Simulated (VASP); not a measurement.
# C in VASP: a series of runs

Runs on C. Level: r2SCAN. Tasks: single point, relaxation of cell and atoms.

Program: VASP 6.6.1. These are calculated values, not measurements. Logs are shortened: lines on timing, memory, paths and dates and some standing lists are left out, and cuts for length are marked.

## Step 1: The cell of the first run

The structure is orthorhombic, space group Fmmm (No. 69). Conventional cell: a = 2.407 Å, b = 4.168 Å, c = 7.201 Å, α = 90.00°, β = 90.00°, γ = 90.00°. C (site symmetry m2m) has 3 C at 1.39 Å within 1.9 Å.

## Step 2: Single point, r2SCAN (biaxial strain in the a-b plane: -2.0 %)

Contents of POSCAR:

```
C
1.0
    2.4071233895      0.0000000000      0.0000000000
    0.0000000000      4.1678639284      0.0000000000
    0.0000000000      0.0000000000      7.2009373330
C
8
Direct
    0.5000000000      0.4166311002      0.7500062470
    0.5000000000      0.9166311002      0.2499937530
    0.5000000000      0.5833688998      0.2499937530
    0.5000000000      0.0833688998      0.7500062470
    0.0000000000      0.9166311002      0.7500062470
    0.0000000000      0.4166311002      0.2499937530
    0.0000000000      0.0833688998      0.2499937530
    0.0000000000      0.5833688998      0.7500062470
```

Contents of INCAR.step1:

```
PREC = Accurate
ENCUT = 520
ISMEAR = 0
SIGMA = 0.1
LREAL = False
LASPH = True
NELM = 100
NBANDS = 26
GGA = PE
ALGO = Normal
EDIFF = 1E-4
LWAVE = True
LCHARG = False
```

Contents of INCAR.step2:

```
PREC = Accurate
ENCUT = 520
EDIFF = 1E-6
ISMEAR = 0
SIGMA = 0.1
LREAL = False
LASPH = True
NELM = 100
ALGO = Normal
ISIF = 2
LWAVE = False
LCHARG = False
METAGGA = R2SCAN
LMIXTAU = True
NBANDS = 26
ISTART = 1
```

Contents of KPOINTS:

```
regular mesh
0
Gamma
  14 8 6
```

Potentials or basis: VASP PAW PBE potentials, release 64 (C).

Launch:

```console
cat potpaw_PBE.64/C/POTCAR > POTCAR
cp INCAR.step1 INCAR
mpirun -np 1 vasp_std > vasp.out
cp INCAR.step2 INCAR
mpirun -np 1 vasp_std > vasp.out
```

OUTCAR:

```text
PREC = Accurate
   ENCUT = 520
   EDIFF = 1E-6
   ISMEAR = 0
   LREAL = False
   LASPH = True
   NELM = 100
   ISIF = 2
   METAGGA = R2SCAN
   ISTART = 1

 ion  position               nearest neighbor table
   1  0.500  0.417  0.750-   4 1.39   8 1.39   8 1.39
   2  0.500  0.917  0.250-   3 1.39   7 1.39   7 1.39
   3  0.500  0.583  0.250-   2 1.39   6 1.39   6 1.39
   4  0.500  0.083  0.750-   1 1.39   5 1.39   5 1.39
   5  0.000  0.917  0.750-   8 1.39   4 1.39   4 1.39
   6  0.000  0.417  0.250-   7 1.39   3 1.39   3 1.39
   7  0.000  0.083  0.250-   6 1.39   2 1.39   2 1.39
   8  0.000  0.583  0.750-   5 1.39   1 1.39   1 1.39

  LATTYP: Found a simple orthorhombic cell.
 ALAT       =     2.4071233895
 B/A-ratio  =     1.7314708280
 C/A-ratio  =     2.9915115130

  Lattice vectors:

 A1 = (   2.4071233895,   0.0000000000,   0.0000000000)
 A2 = (   0.0000000000,   4.1678639284,   0.0000000000)
 A3 = (   0.0000000000,   0.0000000000,   7.2009373330)

Analysis of symmetry for initial positions (statically):
=====================================================================
 Subroutine PRICEL returns following result:

  LATTYP: Found a base centered orthorhombic cell.
 ALAT       =     2.4071233895
 B/A-ratio  =     1.7314708280
 C/A-ratio  =     2.9915115130

  Lattice vectors:

 A1 = (   1.2035616948,  -2.0839319642,   0.0000000000)
 A2 = (   1.2035616948,   2.0839319642,   0.0000000000)
 A3 = (   0.0000000000,   0.0000000000,   7.2009373330)

   2 primitive cells build up your supercell.

 Routine SETGRP: Setting up the symmetry group for a
 simple orthorhombic supercell.

 Subroutine GETGRP returns: Found  8 space group operations
 (whereof  4 operations were pure point group operations)
 out of a pool of  8 trial point group operations.

The static configuration has the point symmetry C_2h.
 The point group associated with its full space group is D_2h.

Analysis of symmetry for dynamics (positions and initial velocities):
=====================================================================
 Subroutine PRICEL returns following result:

  LATTYP: Found a base centered orthorhombic cell.
 ALAT       =     2.4071233895
 B/A-ratio  =     1.7314708280
 C/A-ratio  =     2.9915115130

  Lattice vectors:

 A1 = (   1.2035616948,  -2.0839319642,   0.0000000000)
 A2 = (   1.2035616948,   2.0839319642,   0.0000000000)
 A3 = (   0.0000000000,   0.0000000000,   7.2009373330)

   2 primitive cells build up your supercell.

 Routine SETGRP: Setting up the symmetry group for a
 simple orthorhombic supercell.

 Subroutine GETGRP returns: Found  8 space group operations
 (whereof  4 operations were pure point group operations)
 out of a pool of  8 trial point group operations.

The dynamic configuration has the point symmetry C_2h.
 The point group associated with its full space group is D_2h.

 Subroutine INISYM returns: Found  8 space group operations
 (whereof  4 operations are pure point group operations),
 and found     2 'primitive' translations

----------------------------------------------------------------------------------------

                                     Primitive cell

  volume of cell :      36.1219

  direct lattice vectors                    reciprocal lattice vectors
     1.203561695 -2.083931964  0.000000000     0.415433627 -0.239931058  0.000000000
     1.203561695  2.083931964  0.000000000     0.415433627  0.239931058  0.000000000
     0.000000000  0.000000000  7.200937333     0.000000000  0.000000000  0.138870810

  length of vectors
     2.406518893  2.406518893  7.200937333     0.479741608  0.479741608  0.138870810

  position of ions in fractional coordinates (direct lattice)
     0.083368900  0.916631100  0.750006247
     0.583368900  0.416631100  0.249993753
     0.916631100  0.083368900  0.249993753
     0.416631100  0.583368900  0.750006247

  ion indices of the primitive-cell ions
   primitive index   ion index
                 1           1
                 2           2
                 3           3
                 4           4

----------------------------------------------------------------------------------------

 KPOINTS: regular mesh

Automatic generation of k-mesh.
 Grid dimensions read from file:
 generate k-points for:   14    8    6

 Generating k-lattice:

  Cartesian coordinates                     Fractional coordinates (reciprocal lattice)
     0.029673830  0.000000000  0.000000000     0.071428571  0.000000000  0.000000000
     0.000000000  0.029991382  0.000000000     0.000000000  0.125000000  0.000000000
     0.000000000  0.000000000  0.023145135     0.000000000  0.000000000  0.166666667

  Length of vectors
     0.029673830  0.029991382  0.023145135

  Shift w.r.t. Gamma in fractional coordinates (k-lattice)
     0.000000000  0.000000000  0.000000000

 Subroutine IBZKPT returns following result:
 ===========================================

 Found    160 irreducible k-points:

 Following reciprocal coordinates:
            Coordinates               Weight
  0.000000  0.000000  0.000000      1.000000
  0.071429  0.000000  0.000000      2.000000
  0.142857  0.000000  0.000000      2.000000
  0.214286  0.000000  0.000000      2.000000
  0.285714  0.000000  0.000000      2.000000
  0.357143  0.000000  0.000000      2.000000
[... 16 lines left out ...]
  0.428571  0.250000  0.000000      4.000000
  0.500000  0.250000  0.000000      2.000000
 [... further k-points ...]
   k-points           NKPTS =    160   k-points in BZ     NKDIM =    160   number of bands    NBANDS=     26
   number of dos      NEDOS =    301   number of ions     NIONS =      8
   total plane-waves  NPLWV =  31104
   dimension x,y,z NGX =    18 NGY =   32 NGZ =   54
   dimension x,y,z NGXF=    36 NGYF=   64 NGZF=  108
   ions per type =               8
   NGX,Y,Z   is equivalent  to a cutoff of  12.43, 12.76, 12.47 a.u.
   NGXF,Y,Z  is equivalent  to a cutoff of  24.86, 25.53, 24.93 a.u.
 SYSTEM =  unknown system
   PREC   = accura    normal or accurate (medium, high low for compatibility)
   ISTART =      1    job   : 0-new  1-cont  2-samecut
   ICHARG =      0    charge: 1-file 2-atom 10-const
   ISPIN  =      1    spin polarized calculation?
   LNONCOLLINEAR =      F non collinear calculations
   LSORBIT =      F    spin-orbit coupling
   LASPH  =      T    aspherical Exc in radial PAW
   ENCUT  =  520.0 eV  38.22 Ry    6.18 a.u.   4.48  7.75 13.39*2*pi/ulx,y,z
   NELM   =    100;   NELMIN=  2; NELMDL=  0     # of ELM steps
   EDIFF  = 0.1E-05   stopping-criterion for ELM
   LREAL  =      F    real-space projection
   EDIFFG = 0.1E-04   stopping-criterion for IOM
   NSW    =      0    number of steps for IOM
   IBRION =     -1    ionic relax: 0-MD 1-quasi-New 2-CG
   NFREE  =      0    steps in history (QN), initial steepest desc. (CG)
   ISIF   =      2    stress and relaxation
   ISYM   =      2    0-nonsym 1-usesym 2-fastsym
   POTIM  = 0.5000    time-step for ionic-motion
   TEBEG  =    0.0;   TEEND  =   0.0 temperature during run
   PSTRESS=    0.0 pullay stress
   NELECT =      32.0000    total number of electrons
   NUPDOWN=      -1.0000    fix difference up-down
   EMIN   =  10.00;   EMAX   =-10.00  energy-range for DOS
   EFERMI =   0.00;   METHOD = LEGACY
   ISMEAR =     0;   SIGMA  =   0.10  broadening in eV -4-tet -1-fermi 0-gaus
   EFERMI_NEDOS =   21; number of points for ismear=-14 and -15
   IALGO  =     38    algorithm
   IMIX   =      4    mixing-type and parameters
     AMIX     =   0.40;   BMIX     =  1.00
     AMIX_MAG =   1.60;   BMIX_MAG =  1.00
  volume/ion in A,a.u.               =       9.03        60.94
  Fermi-wavevector in a.u.,A,eV,Ry     =   1.247933  2.358251 21.188845  1.557336
  Thomas-Fermi vector in A             =   2.382042
   LORBIT       =      0    0 simple, 1 ext, 2 COOP (PROOUT), +10 PAW based schemes
   METAGGA = R2SCAN    functional components
   LHFCALC =     F    Hartree Fock is set to
   AEXX    =    0.0000 exact exchange contribution
   IVDW    =     0    specifies the selected vdW correction
   LEPSILON=     F    determine dielectric tensor
   LRPA    =     F    only Hartree local field effects (RPA)
 non-spin polarized calculation
 Gauss-broadening in eV      SIGMA  =   0.10
  energy-cutoff  :      520.00
  volume of cell :       72.24
 maximum number of plane-waves:      1973
 NGX is ok and might be reduce to    18

 number of electron      32.0000003 magnetization

 Free energy of the ion-electron system (eV)
  ---------------------------------------------------
  ext. energy  EPLUGINS =         0.00000000
  ---------------------------------------------------
  free energy    TOTEN  =       -79.23498155 eV

  energy without entropy =      -79.23457831  energy(sigma->0) =      -79.23477993

 E-fermi :   4.3603     XC(G=0): -10.7647

 val. band max:        4.2704156650   @ k =   0.3571   0.0000   0.0000
 cond. band min:       4.4273472285   @ k =   0.3571   0.0000   0.0000
 fundamental gap:      0.1569315634
 Fermi energy:         4.3603362458

 k-point     1 :       0.0000    0.0000    0.0000
  band No.  band energies     occupation
      1     -16.9908      2.00000
      2     -16.8292      2.00000
      3     -11.1417      2.00000
      4     -11.0239      2.00000
      5     -10.0957      2.00000
      6     -10.0050      2.00000
[... 18 lines left out ...]
     25      13.6082      0.00000
     26      13.6146      0.00000

 k-point     2 :       0.0714    0.0000    0.0000
  band No.  band energies     occupation
      1     -16.8907      2.00000
      2     -16.7302      2.00000
      3     -11.0562      2.00000
      4     -10.9394      2.00000
      5     -10.0095      2.00000
      6      -9.9201      2.00000
[... 18 lines left out ...]
     25      14.0164      0.00000
     26      14.0430      0.00000

 k-point     3 :       0.1429    0.0000    0.0000
  band No.  band energies     occupation
      1     -16.5911      2.00000
      2     -16.4334      2.00000
      3     -10.7998      2.00000
      4     -10.6860      2.00000
      5      -9.7582      2.00000
      6      -9.6729      2.00000
[... 18 lines left out ...]
     25      15.0965      0.00000
     26      15.1602      0.00000

 k-point     4 :       0.2143    0.0000    0.0000
  band No.  band energies     occupation
      1     -16.0938      2.00000
      2     -15.9408      2.00000
      3     -10.3733      2.00000
      4     -10.2644      2.00000
      5      -9.3771      2.00000
      6      -9.3016      2.00000
[... 18 lines left out ...]
     25      16.1841      0.00000
     26      16.2438      0.00000
[... 496 lines left out ...]
      1     -14.1244      2.00000
      2     -13.9904      2.00000
      3     -11.1131      2.00000
      4     -11.0153      2.00000
      5      -8.7976      2.00000
      6      -8.7252      2.00000
[... 18 lines left out ...]
     25      16.3635      0.00000
     26      16.3815      0.00000

 k-point    23 :       0.4286    0.2500    0.0000
  band No.  band energies     occupation
      1     -13.0728      2.00000
      2     -12.9493      2.00000
      3     -10.7224      2.00000
      4     -10.6826      2.00000
      5      -9.5998      2.00000
      6      -9.5604      2.00000
[... 18 lines left out ...]
     25      15.6083      0.00000
     26      16.2208      0.00000

 k-point    24 :       0.5000    0.2500    0.0000
  band No.  band energies     occupation
      1     -11.8742      2.00000
      2     -11.8742      2.00000
      3     -11.7658      2.00000
      4     -11.7658      2.00000
      5      -8.6996      2.00000
      6      -8.6996      2.00000
[... 18 lines left out ...]
     25      14.8094      0.00000
     26      14.8094      0.00000

 [... further k-points ...]

------------------------ aborting loop because EDIFF is reached ----------------------------------------

  FORCE on cell =-STRESS in cart. coord.  units (eV):
  Direction    XX          YY          ZZ          XY          YZ          ZX
  --------------------------------------------------------------------------------------
  -------------------------------------------------------------------------------------
  Total       12.4609315     12.3384409     -0.1625621      0.0000000     -0.0000000      0.0000000
  in kB      276.3504497    273.6339324     -3.6051957      0.0000000     -0.0000000      0.0000000
  external PRESSURE =     182.1263955 kB  Pullay stress =       0.0000000 kB

 VOLUME and BASIS-vectors are now :
 -----------------------------------------------------------------------------
  energy-cutoff  :      520.00
  volume of cell :       72.24
      direct lattice vectors                 reciprocal lattice vectors
     2.407123390  0.000000000  0.000000000     0.415433627  0.000000000  0.000000000
     0.000000000  4.167863928  0.000000000     0.000000000  0.239931058  0.000000000
     0.000000000  0.000000000  7.200937333     0.000000000  0.000000000  0.138870810

 POSITION                                       TOTAL-FORCE (eV/Angst)
 -----------------------------------------------------------------------------------
      1.20356      1.73646      5.40075        -0.000000      0.000178     -0.000013
      1.20356      3.82039      1.80019        -0.000000      0.000178      0.000013
      1.20356      2.43140      1.80019        -0.000000     -0.000178      0.000013
      1.20356      0.34747      5.40075         0.000000     -0.000178     -0.000013
      0.00000      3.82039      5.40075        -0.000000      0.000178     -0.000013
      0.00000      1.73646      1.80019         0.000000      0.000178      0.000013
      0.00000      0.34747      1.80019         0.000000     -0.000178      0.000013
      0.00000      2.43140      5.40075        -0.000000     -0.000178     -0.000013
 -----------------------------------------------------------------------------------
    total drift:                                0.000000      0.000000     -0.000000

  FREE ENERGIE OF THE ION-ELECTRON SYSTEM (eV)
  ---------------------------------------------------
  free  energy   TOTEN  =       -79.2349815509 eV

  energy  without entropy=      -79.2345783123  energy(sigma->0) =      -79.23477993
```

Run time: 6.5 min. Hardware: 1 thread of AMD EPYC 9R45 (Zen 5), shared host; peak memory 0.28 GiB.

What came out:

- Free energy: -79.2350 eV
- Pressure: 18.2 GPa

Caveat: the cell differs from its parent crystal (biaxial strain in the a-b plane: -2.0 %); the stress differs along the axes, from -0 to 28 GPa; the PAW data sets were made with another functional, which shifts forces and pressure a little.

[end of part 1 of 2]
